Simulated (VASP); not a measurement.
# KMgH3N2 (Pnma) in VASP: electric field gradients with PBE

Aim: the electric field gradients of KMgH3N2 with PBE.

Program: VASP 6.6.1. These are calculated values, not measurements. Logs are shortened: lines on timing, memory, paths and dates and some standing lists are left out, and cuts for length are marked.

## 1. The cell of the first run

Symmetry: Pnma, No. 62, orthorhombic system. Conventional cell: a = 9.350 Å, b = 3.663 Å, c = 9.890 Å, α = 90.00°, β = 90.00°, γ = 90.00°. K (site symmetry m) has 13 H at 2.81 to 3.85 Å and 9 N at 2.94 to 3.93 Å and 5 Mg at 3.46 to 3.49 Å and 2 K at 3.66 Å within 4.0 Å. Within 3.0 Å of Mg (site symmetry m) lie 4 N at 2.05 to 2.10 Å and 5 H at 2.63 to 2.90 Å and 2 Mg at 2.82 Å. Within 1.3 Å of H (site symmetry m) lie 1 N at 0.98 Å. H (site symmetry 1) has 1 N at 1.00 Å within 1.3 Å. Within 1.3 Å of N (site symmetry m) lie 1 H at 0.98 Å. N (site symmetry m) has 2 H at 1.00 Å within 1.3 Å.

## 2. Electric field gradients, PBE

INCAR

```
ALGO = Normal ; EDIFF = 1E-8
ENCUT = 520 ; GGA = PE
ISIF = 2 ; ISMEAR = -1
LASPH = True ; LCHARG = False
LEFG = True ; LREAL = Auto
LWAVE = False ; NBANDS = 68
NELM = 60 ; PREC = Accurate
SIGMA = 0.02
```

KPOINTS

```
k-points
0
Gamma
  3 8 3
```

POSCAR

```
KMgH3N2
1.0
    9.3497000000      0.0000000000      0.0000000000
    0.0000000000      3.6631000000      0.0000000000
    0.0000000000      0.0000000000      9.8901000000
K Mg H N
4 4 12 8
Direct
    0.2189000000      0.7500000000      0.1540000000
    0.2811000000      0.2500000000      0.6540000000
    0.7189000000      0.7500000000      0.3460000000
    0.7811000000      0.2500000000      0.8460000000
    0.0321000000      0.2500000000      0.3956000000
    0.4679000000      0.7500000000      0.8956000000
    0.5321000000      0.2500000000      0.1044000000
    0.9679000000      0.7500000000      0.6044000000
    0.2276000000      0.7500000000      0.4440000000
    0.2724000000      0.2500000000      0.9440000000
    0.7276000000      0.7500000000      0.0560000000
    0.7724000000      0.2500000000      0.5560000000
    0.4351000000      0.0430000000      0.3570000000
    0.0649000000      0.9570000000      0.8570000000
    0.9351000000      0.4570000000      0.1430000000
    0.5649000000      0.5430000000      0.6430000000
    0.5649000000      0.9570000000      0.6430000000
    0.9351000000      0.0430000000      0.1430000000
    0.0649000000      0.5430000000      0.8570000000
    0.4351000000      0.4570000000      0.3570000000
    0.1238000000      0.7500000000      0.4540000000
    0.3762000000      0.2500000000      0.9540000000
    0.6238000000      0.7500000000      0.0460000000
    0.8762000000      0.2500000000      0.5460000000
    0.4772000000      0.2500000000      0.3048000000
    0.0228000000      0.7500000000      0.8048000000
    0.9772000000      0.2500000000      0.1952000000
    0.5228000000      0.7500000000      0.6952000000
```

Potentials or basis: VASP PAW PBE potentials, release 64 (K_sv, Mg, H, N).

The run is started by

```
$ cat potpaw_PBE.64/K_sv/POTCAR potpaw_PBE.64/Mg/POTCAR potpaw_PBE.64/H/POTCAR potpaw_PBE.64/N/POTCAR > POTCAR
$ mpirun -np 1 vasp_std > vasp.out
```

OUTCAR:

```text
EDIFF = 1E-8
   ENCUT = 520
   GGA = PE
   ISIF = 2
   ISMEAR = -1
   LASPH = True
   LREAL = Auto
   NELM = 60
   PREC = Accurate

 ion  position               nearest neighbor table
   1  0.219  0.750  0.154-   6 3.46   5 3.48   5 3.48   7 3.49   7 3.49
   2  0.281  0.250  0.654-   5 3.46   6 3.48   6 3.48   8 3.49   8 3.49
   3  0.719  0.750  0.346-   8 3.46   7 3.48   7 3.48   5 3.49   5 3.49
   4  0.781  0.250  0.846-   7 3.46   8 3.48   8 3.48   6 3.49   6 3.49
   5  0.032  0.250  0.396-  27 2.05  24 2.08  21 2.10  21 2.10   8 2.82   8 2.82   2 3.46   1 3.48
                             1 3.48   3 3.49   3 3.49
   6  0.468  0.750  0.896-  28 2.05  23 2.08  22 2.10  22 2.10   7 2.82   7 2.82   1 3.46   2 3.48
                             2 3.48   4 3.49   4 3.49
   7  0.532  0.250  0.104-  25 2.05  22 2.08  23 2.10  23 2.10   6 2.82   6 2.82   4 3.46   3 3.48
                             3 3.48   1 3.49   1 3.49
   8  0.968  0.750  0.604-  26 2.05  21 2.08  24 2.10  24 2.10   5 2.82   5 2.82   3 3.46   4 3.48
                             4 3.48   2 3.49   2 3.49
   9  0.228  0.750  0.444-  21 0.98
  10  0.272  0.250  0.944-  22 0.98
  11  0.728  0.750  0.056-  23 0.98
  12  0.772  0.250  0.556-  24 0.98
  13  0.435  0.043  0.357-  25 1.00
  14  0.065  0.957  0.857-  26 1.00
  15  0.935  0.457  0.143-  27 1.00
  16  0.565  0.543  0.643-  28 1.00
  17  0.565  0.957  0.643-  28 1.00
  18  0.935  0.043  0.143-  27 1.00
  19  0.065  0.543  0.857-  26 1.00
  20  0.435  0.457  0.357-  25 1.00
  21  0.124  0.750  0.454-   9 0.98   8 2.08   5 2.10   5 2.10
  22  0.376  0.250  0.954-  10 0.98   7 2.08   6 2.10   6 2.10
  23  0.624  0.750  0.046-  11 0.98   6 2.08   7 2.10   7 2.10
  24  0.876  0.250  0.546-  12 0.98   5 2.08   8 2.10   8 2.10
  25  0.477  0.250  0.305-  13 1.00  20 1.00   7 2.05
  26  0.023  0.750  0.805-  14 1.00  19 1.00   8 2.05
  27  0.977  0.250  0.195-  15 1.00  18 1.00   5 2.05
  28  0.523  0.750  0.695-  16 1.00  17 1.00   6 2.05

  LATTYP: Found a simple orthorhombic cell.
 ALAT       =     3.6631000000
 B/A-ratio  =     2.5524009719
 C/A-ratio  =     2.6999262919

  Lattice vectors:

 A1 = (   0.0000000000,  -3.6631000000,   0.0000000000)
 A2 = (   9.3497000000,   0.0000000000,   0.0000000000)
 A3 = (   0.0000000000,   0.0000000000,   9.8901000000)

Analysis of symmetry for initial positions (statically):
=====================================================================
 Subroutine PRICEL returns:
 Original cell was already a primitive cell.

 Routine SETGRP: Setting up the symmetry group for a
 simple orthorhombic supercell.

 Subroutine GETGRP returns: Found  8 space group operations
 (whereof  2 operations were pure point group operations)
 out of a pool of  8 trial point group operations.

The static configuration has the point symmetry S_2 .
 The point group associated with its full space group is D_2h.

Analysis of symmetry for dynamics (positions and initial velocities):
=====================================================================
 Subroutine PRICEL returns:
 Original cell was already a primitive cell.

 Routine SETGRP: Setting up the symmetry group for a
 simple orthorhombic supercell.

 Subroutine GETGRP returns: Found  8 space group operations
 (whereof  2 operations were pure point group operations)
 out of a pool of  8 trial point group operations.

The dynamic configuration has the point symmetry S_2 .
 The point group associated with its full space group is D_2h.

 Subroutine INISYM returns: Found  8 space group operations
 (whereof  2 operations are pure point group operations),
 and found     1 'primitive' translations

----------------------------------------------------------------------------------------

                                     Primitive cell

  volume of cell :     338.7249

  direct lattice vectors                    reciprocal lattice vectors
     9.349700000  0.000000000  0.000000000     0.106955303  0.000000000  0.000000000
[... 140 lines left out ...]
   ISYM   =      2    0-nonsym 1-usesym 2-fastsym
   POTIM  = 0.5000    time-step for ionic-motion
   TEBEG  =    0.0;   TEEND  =   0.0 temperature during run
   PSTRESS=    0.0 pullay stress
   NELECT =      96.0000    total number of electrons
   NUPDOWN=      -1.0000    fix difference up-down
   EMIN   =  10.00;   EMAX   =-10.00  energy-range for DOS
   EFERMI =   0.00;   METHOD = LEGACY
   ISMEAR =    -1;   SIGMA  =   0.02  broadening in eV -4-tet -1-fermi 0-gaus
   EFERMI_NEDOS =   21; number of points for ismear=-14 and -15
   IALGO  =     38    algorithm
   IMIX   =      4    mixing-type and parameters
     AMIX     =   0.40;   BMIX     =  1.00
     AMIX_MAG =   1.60;   BMIX_MAG =  1.00
  volume/ion in A,a.u.               =      12.10        81.64
  Fermi-wavevector in a.u.,A,eV,Ry     =   1.075349  2.032115 15.733450  1.156376
  Thomas-Fermi vector in A             =   2.211203
   LORBIT       =      0    0 simple, 1 ext, 2 COOP (PROOUT), +10 PAW based schemes
   GGA     = PE    functional components
   LHFCALC =     F    Hartree Fock is set to
   AEXX    =    0.0000 exact exchange contribution
   IVDW    =     0    specifies the selected vdW correction
   LEPSILON=     F    determine dielectric tensor
   LRPA    =     F    only Hartree local field effects (RPA)
 non-spin polarized calculation
  energy-cutoff  :      520.00
  volume of cell :      338.72
 maximum number of plane-waves:      9152
 NGX is ok and might be reduce to    70
   NGX = 35   NGY = 13   NGZ = 37

 number of electron      95.9999989 magnetization

 Free energy of the ion-electron system (eV)
  ---------------------------------------------------
  ext. energy  EPLUGINS =         0.00000000
  ---------------------------------------------------
  free energy    TOTEN  =      -130.92533384 eV

  energy without entropy =     -130.92533384  energy(sigma->0) =     -130.92533384

 E-fermi :   1.1263     XC(G=0):  -8.3992

 val. band max:        0.6484376064   @ k =   0.0000   0.0000   0.0000
 cond. band min:       2.4693261898   @ k =   0.0000   0.0000   0.0000
 fundamental gap:      1.8208885834
 Fermi energy:         1.1263334154

 k-point     1 :       0.0000    0.0000    0.0000
  band No.  band energies     occupation
      1     -28.9865      2.00000
      2     -28.9852      2.00000
      3     -28.9851      2.00000
      4     -28.9845      2.00000
      5     -15.2150      2.00000
      6     -15.1675      2.00000
[... 1249 lines left out ...]
     59       6.6295      0.00000
     60       6.6295      0.00000
 [bands above 60 left out]

------------------------ aborting loop because EDIFF is reached ----------------------------------------

  FORCE on cell =-STRESS in cart. coord.  units (eV):
  Direction    XX          YY          ZZ          XY          YZ          ZX
  --------------------------------------------------------------------------------------
  -------------------------------------------------------------------------------------
  Total       12.4003631      8.7931976      5.5421171      0.0000000      0.0000000      0.0000000
  in kB       58.6540289     41.5920456     26.2143530      0.0000000      0.0000000      0.0000000
  external PRESSURE =      42.1534759 kB  Pullay stress =       0.0000000 kB

 VOLUME and BASIS-vectors are now :
 -----------------------------------------------------------------------------
  energy-cutoff  :      520.00
  volume of cell :      338.72
      direct lattice vectors                 reciprocal lattice vectors
     9.349700000  0.000000000  0.000000000     0.106955303  0.000000000  0.000000000
     0.000000000  3.663100000  0.000000000     0.000000000  0.272992820  0.000000000
     0.000000000  0.000000000  9.890100000     0.000000000  0.000000000  0.101111212

 POSITION                                       TOTAL-FORCE (eV/Angst)
 -----------------------------------------------------------------------------------
      2.04665      2.74733      1.52308         0.023906      0.000000      0.054653
      2.62820      0.91578      6.46813        -0.023906      0.000000      0.054653
      6.72150      2.74733      3.42197         0.023906      0.000000     -0.054653
      7.30305      0.91578      8.36702        -0.023906      0.000000     -0.054653
      0.30013      0.91578      3.91252         0.046299      0.000000      0.075166
      4.37472      2.74733      8.85757        -0.046299      0.000000      0.075166
[... 20 lines left out ...]
      9.13653      0.91578      1.93055         0.647681      0.000000      0.607195
      4.88802      2.74733      6.87560        -0.647681      0.000000      0.607195
 -----------------------------------------------------------------------------------
    total drift:                                0.000000      0.000000     -0.000000

  FREE ENERGIE OF THE ION-ELECTRON SYSTEM (eV)
  ---------------------------------------------------
  free  energy   TOTEN  =      -130.9253338373 eV

  energy  without entropy=     -130.9253338373  energy(sigma->0) =     -130.92533384

 Electric field gradients (V/A^2)
---------------------------------------------------------------------
 ion       V_xx      V_yy      V_zz      V_xy      V_xz      V_yz
---------------------------------------------------------------------
   1      -3.321    -0.809     4.130     0.000    21.250    -0.000
   2      -3.321    -0.809     4.130    -0.000   -21.250     0.000
   3      -3.321    -0.809     4.130    -0.000   -21.250     0.000
   4      -3.321    -0.809     4.130    -0.000    21.250     0.000
   5       9.533    -5.372    -4.160     0.000    -2.559     0.000
   6       9.533    -5.372    -4.160     0.000     2.559     0.000
[... 20 lines left out ...]
  27     -39.499    57.198   -17.698    -0.000    35.123    -0.000
  28     -39.499    57.198   -17.698    -0.000   -35.123    -0.000
---------------------------------------------------------------------

 Electric field gradients after diagonalization (V/A^2)
 (convention: |V_zz| > |V_xx| > |V_yy|)
----------------------------------------------------------------------
 ion       V_xx      V_yy      V_zz     asymmetry (V_yy - V_xx)/ V_zz
----------------------------------------------------------------------
   1     -21.170    -0.809    21.979       0.926
   2     -21.170    -0.809    21.979       0.926
   3     -21.170    -0.809    21.979       0.926
   4     -21.170    -0.809    21.979       0.926
   5      -5.372    -4.623     9.995       0.075
   6      -5.372    -4.623     9.995       0.075
[... 20 lines left out ...]
  27      57.198     8.177   -65.375       0.750
  28      57.198     8.177   -65.375       0.750
----------------------------------------------------------------------

           NMR quadrupolar parameters

 Cq : quadrupolar parameter    Cq=e*Q*V_zz/h
 eta: asymmetry parameters     (V_yy - V_xx)/ V_zz
 Q  : nuclear electric quadrupole moment in mb (millibarn)
----------------------------------------------------------------------
 ion       Cq(MHz)       eta       Q (mb)
----------------------------------------------------------------------
   1       0.053       0.926       1.000
   2       0.053       0.926       1.000
   3       0.053       0.926       1.000
   4       0.053       0.926       1.000
   5       0.024       0.075       1.000
   6       0.024       0.075       1.000
[... 20 lines left out ...]
  27      -0.158       0.750       1.000
  28      -0.158       0.750       1.000
----------------------------------------------------------------------
```

Wall time 31 min (1 thread of Intel Xeon 8259CL, shared host); peak memory 0.58 GiB.

Results:

```yaml
Free_energy: -130.9253 eV
Pressure: 4.2 GPa
Largest_force: 2.446 eV/Å
Band_gap_on_the_k_mesh: 1.82 eV
Largest_electric_field_gradient_by_atom: K +22.0; Mg +10.0; H +52.6, +44.6 (each value once); N +46.1, -65.4 (each value once) V/Å²
```

Forces in eV/Å, atoms in the order of the input:
```
K    0.024  0.000  0.055
K   -0.024  0.000  0.055
K    0.024  0.000 -0.055
K   -0.024  0.000 -0.055
Mg   0.046  0.000  0.075
Mg  -0.046  0.000  0.075
Mg   0.046  0.000 -0.075
Mg  -0.046  0.000 -0.075
H    2.437  0.000 -0.210
H   -2.437  0.000 -0.210
H    2.437  0.000  0.210
H   -2.437  0.000  0.210
H   -0.346 -1.211  0.418
H    0.346  1.211  0.418
H   -0.346  1.211 -0.418
H    0.346 -1.211 -0.418
H    0.346  1.211 -0.418
H   -0.346 -1.211 -0.418
H    0.346 -1.211  0.418
H   -0.346  1.211  0.418
N   -2.292  0.000  0.120
N    2.292  0.000  0.120
N   -2.292  0.000 -0.120
N    2.292  0.000 -0.120
N    0.648  0.000 -0.607
N   -0.648  0.000 -0.607
N    0.648  0.000  0.607
N   -0.648  0.000  0.607
```

Stress tensor (GPa, compression positive):
```
5.87 0.00 0.00
0.00 4.16 0.00
0.00 0.00 2.62
```

Levels at points of the mesh, in eV from the valence-band top:
| k point | band 45 | band 46 | band 47 | band 48 | band 49 | band 50 | band 51 | band 52 |
| --- | --- | --- | --- | --- | --- | --- | --- | --- |
| (0.00, 0.00, 0.00) | -0.46 | -0.38 | -0.04 | 0.00 | 1.82 | 3.25 | 4.01 | 4.02 |
| (0.00, 0.50, 0.00) | -0.53 | -0.53 | -0.47 | -0.47 | 4.51 | 4.51 | 4.75 | 4.75 |

Electric field gradients, principal values (V/Å²):
```
atom    least   middle  greatest (by size)
 1 K   -0.809  -21.170              21.979
 2 K   -0.809  -21.170              21.979
 3 K   -0.809  -21.170              21.979
 4 K   -0.809  -21.170              21.979
5 Mg   -4.623   -5.372               9.995
6 Mg   -4.623   -5.372               9.995
7 Mg   -4.623   -5.372               9.995
8 Mg   -4.623   -5.372               9.995
 9 H  -26.195  -26.418              52.613
10 H  -26.195  -26.418              52.613
11 H  -26.195  -26.418              52.613
12 H  -26.195  -26.418              52.613
13 H  -19.796  -24.763              44.559
14 H  -19.796  -24.763              44.559
15 H  -19.796  -24.763              44.559
16 H  -19.796  -24.763              44.559
17 H  -19.796  -24.763              44.559
18 H  -19.796  -24.763              44.559
19 H  -19.796  -24.763              44.559
20 H  -19.796  -24.763              44.559
21 N  -22.706  -23.391              46.097
22 N  -22.706  -23.391              46.097
23 N  -22.706  -23.391              46.097
24 N  -22.706  -23.391              46.097
25 N    8.177   57.198             -65.375
26 N    8.177   57.198             -65.375
27 N    8.177   57.198             -65.375
28 N    8.177   57.198             -65.375
```

Caveat: the cell stands under pressure; without QUAD_EFG the Cq values of the log hold for a quadrupole moment of 1 mb, not for the nuclei; forces of over 1 eV/Å act on the atoms, so gaps and moduli don't describe the material at rest. A k mesh can miss the band edges.
